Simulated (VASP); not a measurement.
# MgSe (hm.eB) (Imm2) in VASP: notebook

The runs below take MgSe (hm.eB) through single point, with PBEsol.

All numbers are computed with VASP 6.6.1; they aren't measurements. Logs are shortened: lines on timing, memory, paths and dates and some standing lists are left out, and cuts for length are marked.

**1. The cell of the first run**

Symmetry: Imm2, No. 44, orthorhombic system. Conventional cell: a = 4.105 Å, b = 4.274 Å, c = 5.806 Å, α = 90.00°, β = 90.00°, γ = 90.00°. Mg (site symmetry mm2) has 4 Se at 2.51 to 2.58 Å within 3.3 Å. Se (site symmetry mm2) has 4 Mg at 2.51 to 2.58 Å within 3.3 Å.

**2. Single point, PBEsol**

Contents of INCAR:

```
ALGO     = Normal         # electronic algorithm
EDIFF    = 1E-6           # SCF threshold, eV
ENCUT    = 600            # plane-wave cutoff, eV
GGA      = PS             # functional
GGA_COMPAT= False        
ISIF     = 2              # what is computed and relaxed
ISMEAR   = 0              # smearing method
LASPH    = True           # aspherical terms in the spheres
LCHARG   = False          # write CHGCAR
LREAL    = False          # projectors in reciprocal space
LWAVE    = False          # write WAVECAR
NBANDS   = 16             # bands
NELM     = 120            # most SCF steps
PREC     = Accurate       # precision mode
SIGMA    = 0.1            # smearing width, eV
```

Contents of KPOINTS:

```
k-points
0
Gamma
  4 4 4
```

Contents of POSCAR:

```
MgSe
1.0
    4.1052222579      0.0000000000      0.0000000000
    0.0000000000      5.8056610184      0.0000000000
    0.0000000000      0.0000000000      4.2737238490
Mg Se
2 2
Direct
    0.0000000000      0.0000000000      0.0000000000
    0.5000000000      0.5000000000      0.4999899000
    0.5000000000      0.2500000000      0.0000000000
    0.0000000000      0.7500000000      0.4999899000
```

Potentials or basis: VASP PAW PBE potentials, release 64 (Mg, Se).

Launch:

```bash
$ cat potpaw_PBE.64/Mg/POTCAR potpaw_PBE.64/Se/POTCAR > POTCAR
$ mpirun -np 1 vasp_std > vasp.out
```

OUTCAR:

```text
EDIFF = 1E-6
   ENCUT = 600
   GGA = PS
   ISIF = 2
   ISMEAR = 0
   LASPH = True
   LREAL = False
   NELM = 120
   PREC = Accurate

 ion  position               nearest neighbor table
   1  0.000  0.000  0.000-   3 2.51   3 2.51   4 2.58   4 2.58
   2  0.500  0.500  0.500-   4 2.51   4 2.51   3 2.58   3 2.58
   3  0.500  0.250  0.000-   1 2.51   1 2.51   2 2.58   2 2.58
   4  0.000  0.750  0.500-   2 2.51   2 2.51   1 2.58   1 2.58

  LATTYP: Found a simple orthorhombic cell.
 ALAT       =     4.1052222579
 B/A-ratio  =     1.0410456683
 C/A-ratio  =     1.4142135684

  Lattice vectors:

 A1 = (  -4.1052222579,   0.0000000000,   0.0000000000)
 A2 = (   0.0000000000,   0.0000000000,   4.2737238490)
 A3 = (   0.0000000000,   5.8056610184,   0.0000000000)

Analysis of symmetry for initial positions (statically):
=====================================================================
 Subroutine PRICEL returns:
 Original cell was already a primitive cell.

 Routine SETGRP: Setting up the symmetry group for a
 simple orthorhombic supercell.

 Subroutine GETGRP returns: Found  4 space group operations
 (whereof  2 operations were pure point group operations)
 out of a pool of  8 trial point group operations.

The static configuration has the point symmetry C_1h.
 The point group associated with its full space group is C_2v.

Analysis of symmetry for dynamics (positions and initial velocities):
=====================================================================
 Subroutine PRICEL returns:
 Original cell was already a primitive cell.

 Routine SETGRP: Setting up the symmetry group for a
 simple orthorhombic supercell.

 Subroutine GETGRP returns: Found  4 space group operations
 (whereof  2 operations were pure point group operations)
 out of a pool of  8 trial point group operations.

The dynamic configuration has the point symmetry C_1h.
 The point group associated with its full space group is C_2v.

 Subroutine INISYM returns: Found  4 space group operations
 (whereof  2 operations are pure point group operations),
 and found     1 'primitive' translations

----------------------------------------------------------------------------------------

                                     Primitive cell

  volume of cell :     101.8579

  direct lattice vectors                    reciprocal lattice vectors
     4.105222258  0.000000000  0.000000000     0.243592170  0.000000000  0.000000000
     0.000000000  5.805661018  0.000000000     0.000000000  0.172245675  0.000000000
     0.000000000  0.000000000  4.273723849     0.000000000  0.000000000  0.233987978

  length of vectors
     4.105222258  5.805661018  4.273723849     0.243592170  0.172245675  0.233987978

  position of ions in fractional coordinates (direct lattice)
     0.000000000  0.000000000  0.000000000
     0.500000000  0.500000000  0.499989900
     0.500000000  0.250000000  0.000000000
     0.000000000  0.750000000  0.499989900

  ion indices of the primitive-cell ions
   primitive index   ion index
                 1           1
                 2           2
                 3           3
                 4           4

----------------------------------------------------------------------------------------

 KPOINTS: k-points

Automatic generation of k-mesh.
 Grid dimensions read from file:
 generate k-points for:    4    4    4

 Generating k-lattice:

  Cartesian coordinates                     Fractional coordinates (reciprocal lattice)
     0.060898043  0.000000000  0.000000000     0.250000000  0.000000000  0.000000000
     0.000000000  0.043061419  0.000000000     0.000000000  0.250000000  0.000000000
     0.000000000  0.000000000  0.058496994     0.000000000  0.000000000  0.250000000

  Length of vectors
     0.060898043  0.043061419  0.058496994

  Shift w.r.t. Gamma in fractional coordinates (k-lattice)
     0.000000000  0.000000000  0.000000000

 Subroutine IBZKPT returns following result:
 ===========================================

 Found     27 irreducible k-points:

 Following reciprocal coordinates:
[... 46 lines left out ...]
 Fermi energy:         1.2830212440

 k-point     1 :       0.0000    0.0000    0.0000
  band No.  band energies     occupation
      1     -10.9531      2.00000
      2     -10.1321      2.00000
      3      -2.2220      2.00000
      4      -0.5858      2.00000
      5      -0.3151      2.00000
      6       0.7007      2.00000
[... 8 lines left out ...]
     15      10.9407      0.00000
     16      11.2669      0.00000

 k-point     2 :       0.2500    0.0000    0.0000
  band No.  band energies     occupation
      1     -10.7429      2.00000
      2     -10.1354      2.00000
      3      -1.8985      2.00000
      4      -1.2585      2.00000
      5      -0.7068      2.00000
      6      -0.3228      2.00000
[... 8 lines left out ...]
     15       9.3334      0.00000
     16      10.0452      0.00000

 k-point     3 :       0.5000    0.0000    0.0000
  band No.  band energies     occupation
      1     -10.3309      2.00000
      2     -10.3309      2.00000
      3      -1.9048      2.00000
      4      -1.9048      2.00000
      5      -0.7098      2.00000
      6      -0.7098      2.00000
[... 8 lines left out ...]
     15       8.4908      0.00000
     16       8.4908      0.00000

 k-point     4 :       0.0000    0.2500    0.0000
  band No.  band energies     occupation
      1     -10.8459      2.00000
      2     -10.2676      2.00000
      3      -1.9447      2.00000
      4      -0.4340      2.00000
      5      -0.1766      2.00000
      6      -0.0275      2.00000
[... 8 lines left out ...]
     15       9.6659      0.00000
     16      10.3427      0.00000
[... 324 lines left out ...]
 k-point    22 :       0.0000    0.2500    0.5000
  band No.  band energies     occupation
      1     -10.3852      2.00000
      2     -10.3851      2.00000
      3      -2.3085      2.00000
      4      -2.3084      2.00000
      5      -0.0738      2.00000
      6      -0.0737      2.00000
[... 8 lines left out ...]
     15       9.1376      0.00000
     16       9.1378      0.00000

 k-point    23 :       0.2500    0.2500    0.5000
  band No.  band energies     occupation
      1     -10.2728      2.00000
      2     -10.2728      2.00000
      3      -2.0902      2.00000
      4      -2.0901      2.00000
      5      -0.7370      2.00000
      6      -0.7369      2.00000
[... 8 lines left out ...]
     15       9.4895      0.00000
     16       9.4895      0.00000

 k-point    24 :       0.5000    0.2500    0.5000
  band No.  band energies     occupation
      1     -10.1524      2.00000
      2     -10.1524      2.00000
      3      -2.1348      2.00000
      4      -2.1348      2.00000
      5      -0.7148      2.00000
      6      -0.7148      2.00000
[... 8 lines left out ...]
     15      10.4270      0.00000
     16      10.4270      0.00000

 [... further k-points ...]

------------------------ aborting loop because EDIFF is reached ----------------------------------------

  FORCE on cell =-STRESS in cart. coord.  units (eV):
  Direction    XX          YY          ZZ          XY          YZ          ZX
  --------------------------------------------------------------------------------------
  -------------------------------------------------------------------------------------
  Total        2.1451123      0.9822480     -0.2947379      0.0000000      0.0000000      0.0000000
  in kB       33.7416102     15.4502999     -4.6360894      0.0000000      0.0000000      0.0000000
  external PRESSURE =      14.8519402 kB  Pullay stress =       0.0000000 kB

 VOLUME and BASIS-vectors are now :
 -----------------------------------------------------------------------------
  energy-cutoff  :      600.00
  volume of cell :      101.86
      direct lattice vectors                 reciprocal lattice vectors
     4.105222258  0.000000000  0.000000000     0.243592170  0.000000000  0.000000000
     0.000000000  5.805661018  0.000000000     0.000000000  0.172245675  0.000000000
     0.000000000  0.000000000  4.273723849     0.000000000  0.000000000  0.233987978

 POSITION                                       TOTAL-FORCE (eV/Angst)
 -----------------------------------------------------------------------------------
      0.00000      0.00000      0.00000         0.000000     -0.266108     -0.000189
      2.05261      2.90283      2.13682         0.000000     -0.266108      0.000189
      2.05261      1.45142      0.00000         0.000000      0.266108     -0.000225
      0.00000      4.35425      2.13682         0.000000      0.266108      0.000225
 -----------------------------------------------------------------------------------
    total drift:                                0.000000     -0.000712      0.000000

  FREE ENERGIE OF THE ION-ELECTRON SYSTEM (eV)
  ---------------------------------------------------
  free  energy   TOTEN  =       -15.9599811309 eV

  energy  without entropy=      -15.9599811309  energy(sigma->0) =      -15.95998113
```

It took 97 s on 1 thread of AMD EPYC 7R13, shared host; peak memory 0.23 GiB.

What came out:

| Quantity | Value |
| --- | --- |
| Free energy | -15.9600 eV |
| Pressure | 1.5 GPa |
| Largest force | 0.266 eV/Å |
| Band gap on the k mesh | 2.57 eV |

Forces in eV/Å, atoms in the order of the input:
```
Mg   0.000 -0.266  0.000
Mg   0.000 -0.266  0.000
Se   0.000  0.266  0.000
Se   0.000  0.266  0.000
```

Levels at points of the mesh, in eV from the valence-band top:
```tsv
k point	band 4	band 5	band 6	band 7	band 8	band 9	band 10	band 11	band 12	band 13
(0.00, 0.00, 0.00)	-1.41	-1.14	-0.12	-0.02	0.00	2.57	3.16	4.73	6.83	7.11
(0.50, 0.00, 0.00)	-2.73	-1.53	-1.53	-0.57	-0.57	5.31	5.31	6.20	6.20	7.43
(0.00, 0.50, 0.00)	-1.99	-0.85	-0.85	-0.63	-0.63	4.52	4.52	5.59	5.59	7.83
(0.50, 0.50, 0.00)	-3.40	-0.54	-0.54	-0.42	-0.42	4.09	4.09	6.54	6.54	7.00
(0.00, 0.00, 0.50)	-2.65	-1.60	-1.60	-0.44	-0.44	5.52	5.52	6.34	6.34	7.49
(0.50, 0.00, 0.50)	-3.14	-1.18	-1.18	-1.17	-1.17	3.22	3.22	4.85	4.85	10.58
(0.00, 0.50, 0.50)	-3.42	-0.41	-0.41	-0.34	-0.34	4.26	4.26	6.89	6.89	6.99
(0.50, 0.50, 0.50)	-2.63	-2.03	-2.03	-1.54	-1.54	5.13	5.13	7.31	7.31	7.66
```

Caveat: the PAW data sets were made with another functional, which shifts forces and pressure a little. Expect the measured gap to be larger: semilocal functionals such as PBEsol lack the derivative discontinuity.

**3. Single point, PBEsol**

Contents of INCAR:

```
SYSTEM = MgSe
PREC = Accurate ; ENCUT = 600
EDIFF = 1E-6 ; ISMEAR = 0
SIGMA = 0.02 ; LREAL = .FALSE.
LASPH = .TRUE. ; NELM = 120
ALGO = Normal ; ISIF = 2
LWAVE = .FALSE. ; LCHARG = .TRUE.
GGA = PS ; LELF = .TRUE.
LVHAR = .TRUE. ; NBANDS = 16
GGA_COMPAT = .FALSE.
```

Contents of KPOINTS:

```
Automatic mesh
0
G
  6 4 6
  0 0 0
```

POSCAR is that of step 2.

Potentials or basis: VASP PAW PBE potentials, release 64 (Mg, Se).

Launch:

```bash
$ cat potpaw_PBE.64/Mg/POTCAR potpaw_PBE.64/Se/POTCAR > POTCAR
$ mpirun -np 1 vasp_std > vasp.out
```

Run time: 2.8 min. Hardware: 1 thread of AMD EPYC 7R13, shared host; peak memory 0.26 GiB.

The run converged. Its results:

* Free energy: -15.9744 eV
* Pressure: 1.4 GPa
* Largest force: 0.268 eV/Å
* Band gap on the k mesh: 2.58 eV

Forces on the atoms (eV/Å):
```
Mg   0.000 -0.268  0.000
Mg   0.000 -0.268  0.000
Se   0.000  0.268  0.000
Se   0.000  0.268  0.000
```

Stress tensor (GPa, compression positive):
```
 3.26  0.00  0.00
 0.00  1.62  0.00
 0.00  0.00 -0.54
```

Levels at points of the mesh, in eV from the valence-band top:
```tsv
k point	band 4	band 5	band 6	band 7	band 8	band 9	band 10	band 11	band 12	band 13
(0.00, 0.00, 0.00)	-1.41	-1.14	-0.12	-0.02	0.00	2.58	3.16	4.73	6.83	7.11
(0.50, 0.00, 0.00)	-2.73	-1.53	-1.53	-0.57	-0.57	5.31	5.31	6.20	6.20	7.44
(0.00, 0.50, 0.00)	-1.99	-0.85	-0.85	-0.63	-0.63	4.52	4.52	5.59	5.59	7.83
(0.50, 0.50, 0.00)	-3.40	-0.54	-0.54	-0.42	-0.42	4.09	4.09	6.54	6.54	7.01
(0.00, 0.00, 0.50)	-2.65	-1.60	-1.60	-0.44	-0.44	5.53	5.53	6.34	6.34	7.50
(0.50, 0.00, 0.50)	-3.14	-1.18	-1.18	-1.17	-1.17	3.22	3.22	4.86	4.86	10.58
(0.00, 0.50, 0.50)	-3.42	-0.41	-0.41	-0.34	-0.34	4.27	4.27	6.90	6.90	7.00
(0.50, 0.50, 0.50)	-2.63	-2.03	-2.03	-1.53	-1.53	5.13	5.13	7.31	7.31	7.66
```

Caveat: the PAW data sets were made with another functional, which shifts forces and pressure a little. PBEsol gaps usually lie below the measured ones, often by a third to a half.

**4. Single point, PBEsol**

This run uses another cell than the first one, of 25.58 Å³/atom, 1.005 times its volume.

Contents of INCAR:

```
SYSTEM = MgSe
ALGO     = Normal         ! electronic algorithm
EDIFF    = 1E-6           ! SCF threshold, eV
ENCUT    = 600            ! plane-wave cutoff, eV
GGA      = PS             ! functional
GGA_COMPAT= .FALSE.      
ISIF     = 2              ! what is computed and relaxed
ISMEAR   = 0              ! smearing method
LASPH    = .TRUE.         ! aspherical terms in the spheres
LCHARG   = .TRUE.         ! write CHGCAR
LELF     = .TRUE.         ! ELF
LREAL    = .FALSE.        ! projectors in reciprocal space
LVHAR    = .TRUE.       
LWAVE    = .FALSE.        ! write WAVECAR
NBANDS   = 16             ! bands
NELM     = 120            ! most SCF steps
PREC     = Accurate       ! precision mode
SIGMA    = 0.02           ! smearing width, eV
```

Contents of KPOINTS:

```
k-points
0
G
  6 4 6
  0 0 0
```

Contents of POSCAR:

```
MgSe
1.0
    4.1052222579      0.0000000000      0.0000000000
    0.0000000000      5.8056610184      0.0000000000
    0.0000000000      0.0000000000      4.2931801565
Mg Se
2 2
Direct
    0.0000000000     -0.0047434716     -0.0000050500
    0.5000000000      0.4952565284      0.4999949500
    0.5000000000      0.2547434716     -0.0000050500
    0.0000000000      0.7547434716      0.4999949500
```

Launch:

```bash
$ cat potpaw_PBE.64/Mg/POTCAR potpaw_PBE.64/Se/POTCAR > POTCAR
$ mpirun -np 1 vasp_std > vasp.out
```

It took 2.7 min on 1 thread of AMD EPYC 7R13, shared host; peak memory 0.26 GiB.

Results (log left out):

- Free energy: -15.9884 eV
- Pressure: 1.0 GPa
- Band gap on the k mesh: 2.47 eV

Forces in eV/Å, atoms in the order of the input:
```
Mg   0.000 -0.002  0.000
Mg   0.000 -0.002  0.000
Se   0.000  0.002  0.000
Se   0.000  0.002  0.000
```

Stress tensor (GPa, compression positive):
```
1.93 0.00 0.00
0.00 1.21 0.00
0.00 0.00 0.00
```

Levels at points of the mesh, in eV from the valence-band top:
| k point | band 6 | band 7 | band 8 | band 9 | band 10 | band 11 |
| --- | --- | --- | --- | --- | --- | --- |
| (0.00, 0.00, 0.00) | -0.28 | -0.09 | 0.00 | 2.47 | 3.06 | 4.66 |
| (0.50, 0.00, 0.00) | -1.59 | -0.72 | -0.72 | 5.16 | 5.16 | 6.11 |
| (0.00, 0.50, 0.00) | -0.99 | -0.64 | -0.64 | 4.41 | 4.41 | 5.51 |
| (0.50, 0.50, 0.00) | -0.69 | -0.47 | -0.47 | 3.97 | 3.97 | 6.45 |
| (0.00, 0.00, 0.50) | -1.67 | -0.44 | -0.44 | 5.48 | 5.48 | 6.20 |
| (0.50, 0.00, 0.50) | -1.25 | -1.24 | -1.24 | 3.14 | 3.14 | 4.77 |
| (0.00, 0.50, 0.50) | -0.43 | -0.42 | -0.42 | 4.19 | 4.19 | 6.88 |
| (0.50, 0.50, 0.50) | -2.11 | -1.60 | -1.60 | 5.05 | 5.05 | 7.20 |

Caveat: the PAW data sets were made with another functional, which shifts forces and pressure a little.

**5. Single point, PBEsol**

This run uses another cell than the first one, of 25.58 Å³/atom, 1.005 times its volume.

Contents of INCAR:

```
ALGO = Normal ; EDIFF = 1E-6
ENCUT = 600 ; GGA = PS
GGA_COMPAT = F ; ISIF = 2
ISMEAR = 0 ; LASPH = T
LCHARG = F ; LREAL = F
LWAVE = F ; NBANDS = 16
NELM = 120 ; PREC = Accurate
SIGMA = 0.02
```

Contents of KPOINTS:

```
k-points
0
Gamma
  8 6 6
```

POSCAR is that of step 4.

Launch:

```bash
$ cat potpaw_PBE.64/Mg/POTCAR potpaw_PBE.64/Se/POTCAR > POTCAR
$ mpirun -np 1 vasp_std > vasp.out
```

Run time: 4.3 min. Hardware: 1 thread of AMD EPYC 7R13, shared host; peak memory 0.31 GiB.

Results (log left out):

```
Free energy            : -15.9889 eV
Pressure               : 1.0 GPa
Band gap on the k mesh : 2.47 eV
```

Forces in eV/Å, atoms in the order of the input:
```
Mg   0.000 -0.002  0.000
Mg   0.000 -0.002  0.000
Se   0.000  0.002  0.000
Se   0.000  0.002  0.000
```

Stress tensor (GPa, compression positive):
```
1.92 0.00 0.00
0.00 1.22 0.00
0.00 0.00 0.01
```

Levels at points of the mesh, in eV from the valence-band top:
| k point | band 5 | band 6 | band 7 | band 8 | band 9 | band 10 | band 11 | band 12 |
| --- | --- | --- | --- | --- | --- | --- | --- | --- |
| (0.00, 0.00, 0.00) | -1.15 | -0.28 | -0.09 | 0.00 | 2.47 | 3.06 | 4.66 | 6.73 |
| (0.50, 0.00, 0.00) | -1.59 | -1.59 | -0.72 | -0.72 | 5.16 | 5.16 | 6.11 | 6.11 |
| (0.00, 0.50, 0.00) | -0.99 | -0.99 | -0.64 | -0.64 | 4.41 | 4.41 | 5.51 | 5.51 |
| (0.50, 0.50, 0.00) | -0.69 | -0.69 | -0.47 | -0.47 | 3.97 | 3.97 | 6.45 | 6.45 |
| (0.00, 0.00, 0.50) | -1.67 | -1.67 | -0.44 | -0.44 | 5.48 | 5.48 | 6.20 | 6.20 |
| (0.50, 0.00, 0.50) | -1.25 | -1.25 | -1.24 | -1.24 | 3.14 | 3.14 | 4.77 | 4.77 |
| (0.00, 0.50, 0.50) | -0.43 | -0.43 | -0.42 | -0.42 | 4.19 | 4.19 | 6.88 | 6.88 |
| (0.50, 0.50, 0.50) | -2.11 | -2.11 | -1.60 | -1.60 | 5.05 | 5.05 | 7.20 | 7.20 |

Caveat: the PAW data sets were made with another functional, which shifts forces and pressure a little. A hybrid or GW would open this gap; PBEsol tends to underestimate it.

**6. Overview**

| cell | k mesh | smearing | gap on the mesh (eV) | pressure (GPa) | largest force (eV/Å) |
| --- | --- | --- | --- | --- | --- |
| a = 4.105, b = 5.806, c = 4.274 Å, 4 atoms | 4 × 4 × 4 | gaussian 0.1 eV | 2.57 | 1.5 | 0.27 |
| a = 4.105, b = 5.806, c = 4.274 Å, 4 atoms | 6 × 4 × 6 | gaussian 0.02 eV | 2.58 | 1.4 | 0.27 |
| a = 4.105, b = 5.806, c = 4.293 Å, 4 atoms | 6 × 4 × 6 | gaussian 0.02 eV | 2.47 | 1.0 | - |
| a = 4.105, b = 5.806, c = 4.293 Å, 4 atoms | 8 × 6 × 6 | gaussian 0.02 eV | 2.47 | 1.0 | - |

Alike in all rows: task single point; level PBEsol; potentials or basis VASP PAW PBE potentials, release 64 (Mg, Se); no spin polarisation; cutoff (eV) 600.

Caveats: the PAW data sets were made with another functional, which shifts forces and pressure a little.

Absolute energies hang on the potentials; compare differences alone.
